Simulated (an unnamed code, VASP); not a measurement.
# HPt16: VASP beside the unnamed code

```xyz
17
Lattice="5.5494 0.0000 0.0000 2.7747 4.8059 0.0000 0.0000 0.0000 19.7966" Properties=species:S:1:pos:R:3 pbc="T T T"
Pt    0.0000    0.0000    6.5000
Pt    2.7747    0.0000    6.5000
Pt    1.3873    2.4029    6.5000
Pt    4.1620    2.4029    6.5000
Pt    1.3873    0.8010    8.7655
Pt    4.1620    0.8010    8.7655
Pt    2.7747    3.2039    8.7655
Pt    5.5494    3.2039    8.7655
Pt    5.5494    1.6020   11.0310
Pt    2.7747    1.6020   11.0310
Pt    6.9367    4.0049   11.0310
Pt    4.1620    4.0049   11.0310
Pt    0.0000    0.0000   13.2966
Pt    2.7747    0.0000   13.2966
Pt    1.3873    2.4029   13.2966
Pt    4.1620    2.4029   13.2966
H     0.0000    0.0000   15.5466
```

Alike in both runs: task single point; functional PBE; k mesh 6 × 6 × 1; occupations gaussian, width 0.1 eV; no spin polarisation.

|  | VASP | unnamed code |
| --- | --- | --- |
| version | VASP 6.6.1 | unnamed code |
| potentials or method | VASP PAW PBE potentials, release 64 (Pt, H) | scalar-relativistic, plane waves, PAW |
| plane-wave cutoff (eV) | 400 | 420 |
| valence electrons in the cell | 161 | 289 |

```csv
,VASP,unnamed code,unnamed code less VASP
rms of the force components (eV/Å),0.601,0.606,+0.0048
```

Atom by atom the forces differ by 0.009 eV/Å (rms over components). VASP's potentials hold 161 valence electrons a cell and the unnamed code's 289, so a difference there can come from the potentials and not from the codes.

Neither program's run includes spin-orbit coupling.

Cost of the runs:

- unnamed code: 7.1 s of wall time on 8 threads of an Intel Xeon Platinum 8488C (Sapphire Rapids), started by `dft run input.yaml --threads 8 --pin off --max-ram 16384MiB --backend cpu --events-out ev --progress --plain --runs-dir out`.

Each run was timed once on a host shared with other jobs, which can slow it. A run may also have computed things that aren't shown. The unnamed code was a development build.
